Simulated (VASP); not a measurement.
# Br (Fd-3m) in VASP: notebook, part 2 of 3

VASP 6.6.1. The steps go on from the part before.

## (3) Electric field gradients, PBE (volume scaled by 0.975)

File INCAR:

```
PREC     = Accurate       # precision mode
ENCUT    = 520            # plane-wave cutoff, eV
EDIFF    = 1E-8           # SCF threshold, eV
ISMEAR   = -1             # smearing method
SIGMA    = 0.05           # smearing width, eV
LREAL    = False          # projectors in reciprocal space
LASPH    = True           # aspherical terms in the spheres
NELM     = 100            # most SCF steps
ALGO     = Normal         # electronic algorithm
ISIF     = 2              # what is computed and relaxed
LWAVE    = False          # write WAVECAR
LCHARG   = False          # write CHGCAR
GGA      = PE             # functional
LEFG     = True         
NBANDS   = 14             # bands
```

File KPOINTS:

```
Automatic mesh
0
Gamma
  14 14 14
```

File POSCAR:

```
Br
1.0
    0.0000000000      3.4721229931      3.4721229931
    3.4721229931      0.0000000000      3.4721229931
    3.4721229931      3.4721229931      0.0000000000
Br
2
Direct
    0.0000000000      0.0000000000      0.0000000000
    0.2500000000      0.2500000000      0.2500000000
```

Potentials or basis: VASP PAW PBE potentials, release 64 (Br).

The run is started by

```console
$ cat potpaw_PBE.64/Br/POTCAR > POTCAR
$ mpirun -np 1 vasp_std > vasp.out
```

OUTCAR:

```text
PREC = Accurate
   ENCUT = 520
   EDIFF = 1E-8
   ISMEAR = -1
   LREAL = False
   LASPH = True
   NELM = 100
   ISIF = 2
   GGA = PE

 ion  position               nearest neighbor table
   1  0.000  0.000  0.000-
   2  0.250  0.250  0.250-

  LATTYP: Found a face centered cubic cell.
 ALAT       =     6.9442459862

  Lattice vectors:

 A1 = (   0.0000000000,   3.4721229931,   3.4721229931)
 A2 = (   3.4721229931,   0.0000000000,   3.4721229931)
 A3 = (   3.4721229931,   3.4721229931,   0.0000000000)

Analysis of symmetry for initial positions (statically):
=====================================================================
 Subroutine PRICEL returns:
 Original cell was already a primitive cell.

 Routine SETGRP: Setting up the symmetry group for a
 face centered cubic supercell.

 Subroutine GETGRP returns: Found 48 space group operations
 (whereof 24 operations were pure point group operations)
 out of a pool of 48 trial point group operations.

The static configuration has the point symmetry T_d .
 The point group associated with its full space group is O_h .

Analysis of symmetry for dynamics (positions and initial velocities):
=====================================================================
 Subroutine PRICEL returns:
 Original cell was already a primitive cell.

 Routine SETGRP: Setting up the symmetry group for a
 face centered cubic supercell.

 Subroutine GETGRP returns: Found 48 space group operations
 (whereof 24 operations were pure point group operations)
 out of a pool of 48 trial point group operations.

The dynamic configuration has the point symmetry T_d .
[... 552 lines left out ...]
      5      -3.7264      2.00000
      6      -2.1855      2.00000
      7      -1.4754      1.99834
      8      -1.4343      1.99623
      9       5.3568      0.00000
     10       6.5889      0.00000
     11       8.1726      0.00000
     12       9.2972      0.00000
     13       9.7805      0.00000
     14      10.3915      0.00000

 [... further k-points ...]

------------------------ aborting loop because EDIFF is reached ----------------------------------------

  FORCE on cell =-STRESS in cart. coord.  units (eV):
  Direction    XX          YY          ZZ          XY          YZ          ZX
  --------------------------------------------------------------------------------------
  -------------------------------------------------------------------------------------
  Total        0.2226918      0.2226918      0.2226918     -0.0000000      0.0000000      0.0000000
  in kB        4.2618630      4.2618630      4.2618630     -0.0000000      0.0000000      0.0000000
  external PRESSURE =       4.2618630 kB  Pullay stress =       0.0000000 kB

 VOLUME and BASIS-vectors are now :
 -----------------------------------------------------------------------------
  energy-cutoff  :      520.00
  volume of cell :       83.72
      direct lattice vectors                 reciprocal lattice vectors
     0.000000000  3.472122993  3.472122993    -0.144004115  0.144004115  0.144004115
     3.472122993  0.000000000  3.472122993     0.144004115 -0.144004115  0.144004115
     3.472122993  3.472122993  0.000000000     0.144004115  0.144004115 -0.144004115

 POSITION                                       TOTAL-FORCE (eV/Angst)
 -----------------------------------------------------------------------------------
      0.00000      0.00000      0.00000         0.000000      0.000000     -0.000000
      1.73606      1.73606      1.73606         0.000000     -0.000000      0.000000
 -----------------------------------------------------------------------------------
    total drift:                               -0.000000     -0.000000      0.000000

  FREE ENERGIE OF THE ION-ELECTRON SYSTEM (eV)
  ---------------------------------------------------
  free  energy   TOTEN  =        -2.0230038555 eV

  energy  without entropy=       -1.9828353662  energy(sigma->0) =       -2.00291961

 Electric field gradients (V/A^2)
---------------------------------------------------------------------
 ion       V_xx      V_yy      V_zz      V_xy      V_xz      V_yz
---------------------------------------------------------------------
   1      -0.000    -0.000    -0.000    -0.001    -0.001    -0.001
   2      -0.000    -0.000    -0.000    -0.001    -0.001    -0.001
---------------------------------------------------------------------

 Electric field gradients after diagonalization (V/A^2)
 (convention: |V_zz| > |V_xx| > |V_yy|)
----------------------------------------------------------------------
 ion       V_xx      V_yy      V_zz     asymmetry (V_yy - V_xx)/ V_zz
----------------------------------------------------------------------
   1       0.001     0.001    -0.001       0.000
   2       0.001     0.001    -0.001       0.000
----------------------------------------------------------------------

           NMR quadrupolar parameters

 Cq : quadrupolar parameter    Cq=e*Q*V_zz/h
 eta: asymmetry parameters     (V_yy - V_xx)/ V_zz
 Q  : nuclear electric quadrupole moment in mb (millibarn)
----------------------------------------------------------------------
 ion       Cq(MHz)       eta       Q (mb)
----------------------------------------------------------------------
   1      -0.000       0.000       1.000
   2      -0.000       0.000       1.000
----------------------------------------------------------------------
```

OSZICAR:

```text
N       E                     dE             d eps       ncg     rms          rms(c)
DAV:   1     0.734629355533E+02    0.73463E+02   -0.53305E+03  2912   0.801E+02
DAV:   2     0.347243847612E+01   -0.69990E+02   -0.66314E+02  4372   0.142E+02
DAV:   3    -0.196831167753E+01   -0.54408E+01   -0.53269E+01  3812   0.416E+01
DAV:   4    -0.202073718662E+01   -0.52426E-01   -0.52391E-01  3590   0.508E+00
DAV:   5    -0.202128462717E+01   -0.54744E-03   -0.54740E-03  3902   0.497E-01    0.598E+00
DAV:   6    -0.202216974632E+01   -0.88512E-03   -0.72783E-04  3734   0.195E-01    0.363E+00
DAV:   7    -0.202299626245E+01   -0.82652E-03   -0.11247E-03  3818   0.258E-01    0.405E-02
DAV:   8    -0.202299838176E+01   -0.21193E-05   -0.33536E-05  3542   0.320E-02    0.128E-02
DAV:   9    -0.202300314026E+01   -0.47585E-05   -0.73669E-06  3746   0.164E-02    0.447E-03
DAV:  10    -0.202300380654E+01   -0.66627E-06   -0.14190E-06  3440   0.992E-03    0.486E-03
DAV:  11    -0.202300383634E+01   -0.29806E-07   -0.16393E-07  3890   0.205E-03    0.510E-04
DAV:  12    -0.202300385429E+01   -0.17946E-07   -0.16209E-08  3552   0.113E-03    0.391E-05
DAV:  13    -0.202300385553E+01   -0.12383E-08   -0.18229E-10  2902   0.126E-04
   1 F= -.20230039E+01 E0= -.20029196E+01  d E =-.401685E-01
```

Wall time 56 s (1 thread of Intel Xeon Platinum 8559C (Emerald Rapids), shared host); peak memory 0.28 GiB.

Results:

```yaml
Free_energy: -2.0230 eV
Pressure: 0.4 GPa
Band_gap_on_the_k_mesh: zero (band 7 reaches -0.76 eV, above the bottom of band 8 at -2.02 eV)
```

Levels at points of the mesh, in eV from the Fermi level:
| k point | band 4 | band 5 | band 6 | band 7 | band 8 | band 9 | band 10 | band 11 |
| --- | --- | --- | --- | --- | --- | --- | --- | --- |
| (0.00, 0.00, 0.00) | -2.77 | -2.77 | -0.90 | -0.90 | -0.90 | 5.20 | 9.07 | 9.07 |
| (0.50, 0.00, 0.00) | -3.16 | -3.16 | -0.33 | -0.33 | -0.17 | 7.61 | 7.82 | 8.87 |
| (0.50, 0.50, 0.00) | -3.58 | -1.88 | -1.88 | 0.36 | 0.36 | 7.10 | 7.10 | 10.62 |

Caveat: without QUAD_EFG the Cq values of the log hold for a quadrupole moment of 1 mb, not for the nuclei.

## (4) Electric field gradients, PBE

File INCAR:

```
SYSTEM = Br
PREC     = Accurate       ! precision mode
ENCUT    = 520            ! plane-wave cutoff, eV
EDIFF    = 1E-8           ! SCF threshold, eV
ISMEAR   = -1             ! smearing method
SIGMA    = 0.05           ! smearing width, eV
LREAL    = .False.        ! projectors in reciprocal space
LASPH    = .True.         ! aspherical terms in the spheres
NELM     = 100            ! most SCF steps
ALGO     = Normal         ! electronic algorithm
ISIF     = 2              ! what is computed and relaxed
LWAVE    = .False.        ! write WAVECAR
LCHARG   = .False.        ! write CHGCAR
GGA      = PE             ! functional
LEFG     = .True.       
NBANDS   = 14             ! bands
```

File KPOINTS:

```
Automatic mesh
0
Gamma
  14 14 14
  0 0 0
```

File POSCAR:

```
Br
1.0
    0.0000000000      3.5015491673      3.5015491673
    3.5015491673      0.0000000000      3.5015491673
    3.5015491673      3.5015491673      0.0000000000
Br
2
Direct
    0.0000000000      0.0000000000      0.0000000000
    0.2500000000      0.2500000000      0.2500000000
```

Potentials or basis: VASP PAW PBE potentials, release 64 (Br).

The run is started by

```console
$ cat potpaw_PBE.64/Br/POTCAR > POTCAR
$ mpirun -np 1 vasp_std > vasp.out
```

OUTCAR:

```text
SYSTEM = Br
   PREC = Accurate
   ENCUT = 520
   EDIFF = 1E-8
   ISMEAR = -1
   LREAL = .False.
   LASPH = .True.
   NELM = 100
   ISIF = 2
   GGA = PE

 ion  position               nearest neighbor table
   1  0.000  0.000  0.000-
   2  0.250  0.250  0.250-

  LATTYP: Found a face centered cubic cell.
 ALAT       =     7.0030983346

  Lattice vectors:

 A1 = (   0.0000000000,   3.5015491673,   3.5015491673)
 A2 = (   3.5015491673,   0.0000000000,   3.5015491673)
 A3 = (   3.5015491673,   3.5015491673,   0.0000000000)

Analysis of symmetry for initial positions (statically):
=====================================================================
 Subroutine PRICEL returns:
 Original cell was already a primitive cell.

 Routine SETGRP: Setting up the symmetry group for a
 face centered cubic supercell.

 Subroutine GETGRP returns: Found 48 space group operations
 (whereof 24 operations were pure point group operations)
 out of a pool of 48 trial point group operations.

The static configuration has the point symmetry T_d .
 The point group associated with its full space group is O_h .

Analysis of symmetry for dynamics (positions and initial velocities):
=====================================================================
 Subroutine PRICEL returns:
 Original cell was already a primitive cell.

 Routine SETGRP: Setting up the symmetry group for a
 face centered cubic supercell.

 Subroutine GETGRP returns: Found 48 space group operations
 (whereof 24 operations were pure point group operations)
 out of a pool of 48 trial point group operations.

The dynamic configuration has the point symmetry T_d .
 The point group associated with its full space group is O_h .

 Subroutine INISYM returns: Found 48 space group operations
 (whereof 24 operations are pure point group operations),
 and found     1 'primitive' translations

----------------------------------------------------------------------------------------

                                     Primitive cell

  volume of cell :      85.8639

  direct lattice vectors                    reciprocal lattice vectors
     0.000000000  3.501549167  3.501549167    -0.142793940  0.142793940  0.142793940
     3.501549167  0.000000000  3.501549167     0.142793940 -0.142793940  0.142793940
     3.501549167  3.501549167  0.000000000     0.142793940  0.142793940 -0.142793940

  length of vectors
     4.951938322  4.951938322  4.951938322     0.247326358  0.247326358  0.247326358

  position of ions in fractional coordinates (direct lattice)
     0.000000000  0.000000000  0.000000000
     0.250000000  0.250000000  0.250000000

  ion indices of the primitive-cell ions
   primitive index   ion index
                 1           1
                 2           2

----------------------------------------------------------------------------------------

 KPOINTS: Automatic mesh

[... 84 lines left out ...]
   IALGO  =     38    algorithm
   IMIX   =      4    mixing-type and parameters
     AMIX     =   0.40;   BMIX     =  1.00
     AMIX_MAG =   1.60;   BMIX_MAG =  1.00
  volume/ion in A,a.u.               =      42.93       289.72
  Fermi-wavevector in a.u.,A,eV,Ry     =   0.894363  1.690101 10.883105  0.799886
  Thomas-Fermi vector in A             =   2.016559
   LORBIT       =      0    0 simple, 1 ext, 2 COOP (PROOUT), +10 PAW based schemes
   GGA     = PE    functional components
   LHFCALC =     F    Hartree Fock is set to
   AEXX    =    0.0000 exact exchange contribution
   IVDW    =     0    specifies the selected vdW correction
   LEPSILON=     F    determine dielectric tensor
   LRPA    =     F    only Hartree local field effects (RPA)
 non-spin polarized calculation
  energy-cutoff  :      520.00
  volume of cell :       85.86
 maximum number of plane-waves:      2332
 NGX is ok and might be reduce to    40
   NGX = 19   NGY = 19   NGZ = 19

 number of electron      13.9999997 magnetization

 Free energy of the ion-electron system (eV)
  ---------------------------------------------------
  ext. energy  EPLUGINS =         0.00000000
  ---------------------------------------------------
  free energy    TOTEN  =        -2.02591649 eV

  energy without entropy =       -1.98389075  energy(sigma->0) =       -2.00490362

 E-fermi :  -1.3162     XC(G=0):  -6.7820

 val. band max:       -1.3205684930   @ k =  -0.2143   0.3571   0.1429
 cond. band min:      -1.3140183415   @ k =  -0.2857   0.3571   0.0714
 fundamental gap:      0.0065501515
 Fermi energy:        -1.3162203818

 k-point     1 :       0.0000    0.0000    0.0000
  band No.  band energies     occupation
      1     -16.3335      2.00000
      2     -14.3696      2.00000
      3      -3.9855      2.00000
      4      -3.9855      2.00000
      5      -3.9855      2.00000
      6      -2.1709      2.00000
      7      -2.1709      2.00000
      8      -2.1709      2.00000
      9       3.9164      0.00000
     10       7.8045      0.00000
     11       7.8045      0.00000
     12       9.1933      0.00000
     13       9.1933      0.00000
     14       9.1933      0.00000
[... 377 lines left out ...]
      1     -16.1142      2.00000
      2     -14.6664      2.00000
      3      -4.4183      2.00000
      4      -4.3558      2.00000
      5      -3.8310      2.00000
      6      -2.3343      2.00000
      7      -1.6525      1.99760
      8      -1.6145      1.99488
      9       5.1655      0.00000
     10       6.4645      0.00000
     11       8.0212      0.00000
     12       9.0762      0.00000
     13       9.5690      0.00000
     14      10.1835      0.00000

 [... further k-points ...]

------------------------ aborting loop because EDIFF is reached ----------------------------------------

  FORCE on cell =-STRESS in cart. coord.  units (eV):
  Direction    XX          YY          ZZ          XY          YZ          ZX
  --------------------------------------------------------------------------------------
  -------------------------------------------------------------------------------------
  Total        0.0069749      0.0069749      0.0069749      0.0000000      0.0000000      0.0000000
  in kB        0.1301481      0.1301481      0.1301481      0.0000000      0.0000000      0.0000000
  external PRESSURE =       0.1301481 kB  Pullay stress =       0.0000000 kB

 VOLUME and BASIS-vectors are now :
 -----------------------------------------------------------------------------
  energy-cutoff  :      520.00
  volume of cell :       85.86
      direct lattice vectors                 reciprocal lattice vectors
     0.000000000  3.501549167  3.501549167    -0.142793940  0.142793940  0.142793940
     3.501549167  0.000000000  3.501549167     0.142793940 -0.142793940  0.142793940
     3.501549167  3.501549167  0.000000000     0.142793940  0.142793940 -0.142793940

 POSITION                                       TOTAL-FORCE (eV/Angst)
 -----------------------------------------------------------------------------------
      0.00000      0.00000      0.00000         0.000000      0.000000      0.000000
      1.75077      1.75077      1.75077        -0.000000     -0.000000     -0.000000
 -----------------------------------------------------------------------------------
    total drift:                               -0.000000      0.000000      0.000000

  FREE ENERGIE OF THE ION-ELECTRON SYSTEM (eV)
  ---------------------------------------------------
  free  energy   TOTEN  =        -2.0259164856 eV

  energy  without entropy=       -1.9838907529  energy(sigma->0) =       -2.00490362

 Electric field gradients (V/A^2)
---------------------------------------------------------------------
 ion       V_xx      V_yy      V_zz      V_xy      V_xz      V_yz
---------------------------------------------------------------------
   1      -0.000    -0.000     0.000    -0.001    -0.001    -0.001
   2      -0.000    -0.000     0.000    -0.001    -0.001    -0.001
---------------------------------------------------------------------

 Electric field gradients after diagonalization (V/A^2)
 (convention: |V_zz| > |V_xx| > |V_yy|)
----------------------------------------------------------------------
 ion       V_xx      V_yy      V_zz     asymmetry (V_yy - V_xx)/ V_zz
----------------------------------------------------------------------
   1       0.001     0.001    -0.001       0.000
   2       0.001     0.001    -0.001       0.000
----------------------------------------------------------------------

           NMR quadrupolar parameters

 Cq : quadrupolar parameter    Cq=e*Q*V_zz/h
 eta: asymmetry parameters     (V_yy - V_xx)/ V_zz
 Q  : nuclear electric quadrupole moment in mb (millibarn)
----------------------------------------------------------------------
 ion       Cq(MHz)       eta       Q (mb)
----------------------------------------------------------------------
   1      -0.000       0.000       1.000
   2      -0.000       0.000       1.000
----------------------------------------------------------------------
```

It took 66 s on 1 thread of Intel Xeon Platinum 8559C (Emerald Rapids), shared host; peak memory 0.28 GiB.

Results:

```
Free energy            : -2.0259 eV
Pressure               : 0.0 GPa
Band gap on the k mesh : zero (band 7 reaches -0.97 eV, above the bottom of band 8 at -2.17 eV)
```

Caveat: without QUAD_EFG the Cq values of the log hold for a quadrupole moment of 1 mb, not for the nuclei.

(Part 2 of 3 ends here.)
